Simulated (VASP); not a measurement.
# Mo in VASP: single point with PBE

Aim: the single point of Mo with PBE.

All numbers are computed with VASP 6.6.1; they aren't measurements. Logs are shortened: lines on timing, memory, paths and dates and some standing lists are left out, and cuts for length are marked.

## (1) The cell of the first run

The cell holds a slab with vacuum, 8 atoms: a = 3.004 Å, b = 4.248 Å, c = 28.462 Å, α = 90.00°, β = 90.00°, γ = 90.00°.

## (2) Single point, PBE

File INCAR:

```
SYSTEM = Mo
PREC     = Accurate       ! precision mode
ENCUT    = 400            ! plane-wave cutoff, eV
EDIFF    = 1E-6           ! SCF threshold, eV
ISMEAR   = 1              ! smearing method
SIGMA    = 0.1            ! smearing width, eV
LREAL    = .False.        ! projectors in reciprocal space
LASPH    = .True.         ! aspherical terms in the spheres
NELM     = 120            ! most SCF steps
ALGO     = Normal         ! electronic algorithm
ISIF     = 2              ! what is computed and relaxed
LWAVE    = .False.        ! write WAVECAR
LCHARG   = .False.        ! write CHGCAR
LDIPOL   = .True.       
IDIPOL   = 3            
DIPOL    = 0.5 0.5 0.649
GGA      = PE             ! functional
NBANDS   = 66             ! bands
GGA_COMPAT= .False.      
NELMDL   = -8
```

File KPOINTS:

```
regular mesh
0
Gamma
  12 8 1
  0 0 0
```

File POSCAR:

```
Mo
1.0
    3.0039950781      0.0000000000      0.0000000000
    0.0000000000      4.2482906008      0.0000000000
    0.0000000000      0.0000000000     28.4624323354
Mo
8
Direct
    0.5000000000      0.0000000000      0.5210997614
    0.0000000000      0.5000000000      0.5304773152
    0.0000000000      1.0000000000      0.6080210460
    0.5000000000      0.5000000000      0.6086280308
    0.5000000000      1.0000000000      0.6902103129
    0.0000000000      0.5000000000      0.6902131743
    0.0000000000      0.0000000000      0.7706517873
    0.5000000000      0.5000000000      0.7693596472
```

Potentials or basis: VASP PAW PBE potentials, release 64 (Mo_sv).

Command:

```bash
> cat potpaw_PBE.64/Mo_sv/POTCAR > POTCAR
> mpirun -np 1 vasp_std > vasp.out
```

OUTCAR:

```text
SYSTEM = Mo
   PREC = Accurate
   ENCUT = 400
   EDIFF = 1E-6
   ISMEAR = 1
   LREAL = .False.
   LASPH = .True.
   NELM = 120
   ISIF = 2
   GGA = PE
   NELMDL = -8

 ion  position               nearest neighbor table
   1  0.500  0.000  0.521-   2 2.62   2 2.62   2 2.62   2 2.62   3 2.89   3 2.89   4 3.27   4 3.27

   2  0.000  0.500  0.530-   1 2.62   1 2.62   1 2.62   1 2.62   4 2.68   4 2.68   3 3.06   3 3.06

   3  0.000  0.000  0.608-   4 2.60   4 2.60   4 2.60   4 2.60   5 2.78   5 2.78   1 2.89   1 2.89
                             2 3.06   2 3.06   6 3.16   6 3.16
   4  0.500  0.500  0.609-   3 2.60   3 2.60   3 2.60   3 2.60   2 2.68   2 2.68   6 2.77   6 2.77
                             5 3.15   5 3.15   1 3.27   1 3.27
   5  0.500  0.000  0.690-   6 2.60   6 2.60   6 2.60   6 2.60   7 2.74   7 2.74   3 2.78   3 2.78
                             8 3.10   8 3.10   4 3.15   4 3.15
   6  0.000  0.500  0.690-   5 2.60   5 2.60   5 2.60   5 2.60   8 2.71   8 2.71   4 2.77   4 2.77
                             7 3.12   7 3.12   3 3.16   3 3.16
   7  0.000  0.000  0.771-   8 2.60   8 2.60   8 2.60   8 2.60   5 2.74   5 2.74   6 3.12   6 3.12

   8  0.500  0.500  0.769-   7 2.60   7 2.60   7 2.60   7 2.60   6 2.71   6 2.71   5 3.10   5 3.10

  LATTYP: Found a simple orthorhombic cell.
 ALAT       =     3.0039950781
 B/A-ratio  =     1.4142135690
 C/A-ratio  =     9.4748598434

  Lattice vectors:

 A1 = (   3.0039950781,   0.0000000000,   0.0000000000)
 A2 = (   0.0000000000,   4.2482906008,   0.0000000000)
 A3 = (   0.0000000000,   0.0000000000,  28.4624323354)

Analysis of symmetry for initial positions (statically):
=====================================================================
 Subroutine PRICEL returns:
 Original cell was already a primitive cell.

 Routine SETGRP: Setting up the symmetry group for a
 simple orthorhombic supercell.

 Subroutine GETGRP returns: Found  4 space group operations
 (whereof  4 operations were pure point group operations)
 out of a pool of  8 trial point group operations.

The static configuration has the point symmetry C_2v.

Analysis of symmetry for dynamics (positions and initial velocities):
[... 131 lines left out ...]
   POTIM  = 0.5000    time-step for ionic-motion
   TEBEG  =    0.0;   TEEND  =   0.0 temperature during run
   PSTRESS=    0.0 pullay stress
   NELECT =     112.0000    total number of electrons
   NUPDOWN=      -1.0000    fix difference up-down
   EMIN   =  10.00;   EMAX   =-10.00  energy-range for DOS
   EFERMI =   0.00;   METHOD = LEGACY
   ISMEAR =     1;   SIGMA  =   0.10  broadening in eV -4-tet -1-fermi 0-gaus
   EFERMI_NEDOS =   21; number of points for ismear=-14 and -15
   IALGO  =     38    algorithm
   IMIX   =      4    mixing-type and parameters
     AMIX     =   0.40;   BMIX     =  1.00
     AMIX_MAG =   1.60;   BMIX_MAG =  1.00
  volume/ion in A,a.u.               =      45.40       306.40
  Fermi-wavevector in a.u.,A,eV,Ry     =   1.105993  2.090024 16.642924  1.223220
  Thomas-Fermi vector in A             =   2.242488
   LORBIT       =      0    0 simple, 1 ext, 2 COOP (PROOUT), +10 PAW based schemes
   GGA     = PE    functional components
   LHFCALC =     F    Hartree Fock is set to
   AEXX    =    0.0000 exact exchange contribution
   IVDW    =     0    specifies the selected vdW correction
   LEPSILON=     F    determine dielectric tensor
   LRPA    =     F    only Hartree local field effects (RPA)
 non-spin polarized calculation
 Methfessel and Paxton  Order N= 1 SIGMA  =   0.10
  energy-cutoff  :      400.00
  volume of cell :      363.23
 maximum number of plane-waves:      6712
 NGX is ok and might be reduce to    20

 dipolmoment           0.000000      0.000000     -0.008549 electrons x Angstroem

 number of electron     112.0000047 magnetization

 dipolmoment           0.000000      0.000000      0.006942 electrons x Angstroem

 Free energy of the ion-electron system (eV)
  ---------------------------------------------------
  ext. energy  EPLUGINS =         0.00000000
  ---------------------------------------------------
  free energy    TOTEN  =       -82.00167294 eV

  energy without entropy =      -82.00413401  energy(sigma->0) =      -82.00249330

 E-fermi :   1.2518     XC(G=0):  -5.2528

 val. band max:        1.2498052464   @ k =   0.0833   0.3750   0.0000
 cond. band min:       1.2636214500   @ k =   0.0000   0.3750   0.0000
 fundamental gap:      0.0138162036
 Fermi energy:         1.2517578929

 k-point     1 :       0.0000    0.0000    0.0000
  band No.  band energies     occupation
      1     -60.0814      2.00000
      2     -59.9719      2.00000
      3     -59.7869      2.00000
      4     -59.7783      2.00000
      5     -59.6668      2.00000
      6     -59.5914      2.00000
[... 1645 lines left out ...]
     65       2.6314     -0.00000
     66       2.6963     -0.00000

 [... further k-points ...]

------------------------ aborting loop because EDIFF is reached ----------------------------------------

 vacuum level on the upper side and lower side of the slab       (xc-potential included)        -0.082        -0.182

  FORCE on cell =-STRESS in cart. coord.  units (eV):
  Direction    XX          YY          ZZ          XY          YZ          ZX
  --------------------------------------------------------------------------------------
  -------------------------------------------------------------------------------------
  Total       14.0174605     10.3417923     -2.7240225      0.0000000      0.0000000      0.0000000
  in kB       61.8293213     45.6163938    -12.0153333      0.0000000      0.0000000      0.0000000
  external PRESSURE =      31.8101273 kB  Pullay stress =       0.0000000 kB

 VOLUME and BASIS-vectors are now :
 -----------------------------------------------------------------------------
  energy-cutoff  :      400.00
  volume of cell :      363.23
      direct lattice vectors                 reciprocal lattice vectors
     3.003995078  0.000000000  0.000000000     0.332890026  0.000000000  0.000000000
     0.000000000  4.248290601  0.000000000     0.000000000  0.235388794  0.000000000
     0.000000000  0.000000000 28.462432335     0.000000000  0.000000000  0.035134032

 POSITION                                       TOTAL-FORCE (eV/Angst)
 -----------------------------------------------------------------------------------
      1.50200      0.00000     14.83177         0.000000      0.000000      0.912677
      0.00000      2.12415     15.09867         0.000000      0.000000     -0.151353
      0.00000      0.00000     17.30576         0.000000      0.000000     -0.436599
      1.50200      2.12415     17.32303         0.000000      0.000000     -0.365664
      1.50200      0.00000     19.64506         0.000000      0.000000      0.042730
      0.00000      2.12415     19.64515         0.000000      0.000000      0.028259
      0.00000      0.00000     21.93462         0.000000      0.000000      0.166311
      1.50200      2.12415     21.89785         0.000000      0.000000     -0.196362
 -----------------------------------------------------------------------------------
    total drift:                                0.000000      0.000000     -0.000303

  FREE ENERGIE OF THE ION-ELECTRON SYSTEM (eV)
  ---------------------------------------------------
  free  energy   TOTEN  =       -82.0016729441 eV

  energy  without entropy=      -82.0041340138  energy(sigma->0) =      -82.00249330

 vacuum level on the upper side and lower side of the slab         5.929         5.829
```

OSZICAR:

```text
N       E                     dE             d eps       ncg     rms          rms(c)
DAV:   1     0.101022049131E+04    0.10102E+04   -0.66505E+04  6476   0.126E+03
DAV:   2    -0.468211339590E+02   -0.10570E+04   -0.10297E+04  5250   0.421E+02
DAV:   3    -0.863568351513E+02   -0.39536E+02   -0.37995E+02  6230   0.665E+01
[... 26 lines left out ...]
DAV:  30    -0.820016420611E+02   -0.50828E-04   -0.16105E-06  3392   0.302E-03    0.248E-03
DAV:  31    -0.820016576820E+02   -0.15621E-04   -0.33402E-07  2984   0.180E-03    0.160E-03
DAV:  32    -0.820016695952E+02   -0.11913E-04   -0.50411E-07  2976   0.218E-03    0.344E-04
DAV:  33    -0.820016724019E+02   -0.28067E-05   -0.74916E-08  2774   0.765E-04    0.398E-04
DAV:  34    -0.820016729441E+02   -0.54229E-06   -0.20027E-08  2690   0.435E-04
   1 F= -.82001673E+02 E0= -.82002493E+02  d E =0.246107E-02
```

Run time: 10 min. Hardware: 1 thread of Intel Xeon 6975P-C (Granite Rapids), shared host; peak memory 0.53 GiB.

What came out:

```yaml
Free_energy: -82.0017 eV
Largest_force: 0.913 eV/Å
Band_gap_on_the_k_mesh: zero (bands 56 and 57 overlap by 2.03 eV)
```

Forces in eV/Å, atoms in the order of the input:
```
Mo   0.000  0.000  0.913
Mo   0.000  0.000 -0.151
Mo   0.000  0.000 -0.437
Mo   0.000  0.000 -0.366
Mo   0.000  0.000  0.043
Mo   0.000  0.000  0.028
Mo   0.000  0.000  0.166
Mo   0.000  0.000 -0.196
```

Levels at points of the mesh, in eV from the Fermi level:
```tsv
k point	band 52	band 53	band 54	band 55	band 56	band 57	band 58	band 59	band 60	band 61
(0.00, 0.00, 0.00)	-1.21	-0.27	-0.13	0.12	0.36	0.60	0.71	0.79	1.02	1.34
(0.50, 0.00, 0.00)	-1.43	-1.30	-1.19	-1.03	-0.95	-0.77	-0.57	0.09	0.41	0.78
(0.00, 0.50, 0.00)	-0.72	-0.64	-0.63	-0.60	-0.51	-0.42	-0.35	-0.21	-0.05	-0.03
(0.50, 0.50, 0.00)	-0.69	1.14	1.22	1.23	1.24	1.71	1.72	1.96	1.96	2.01
```
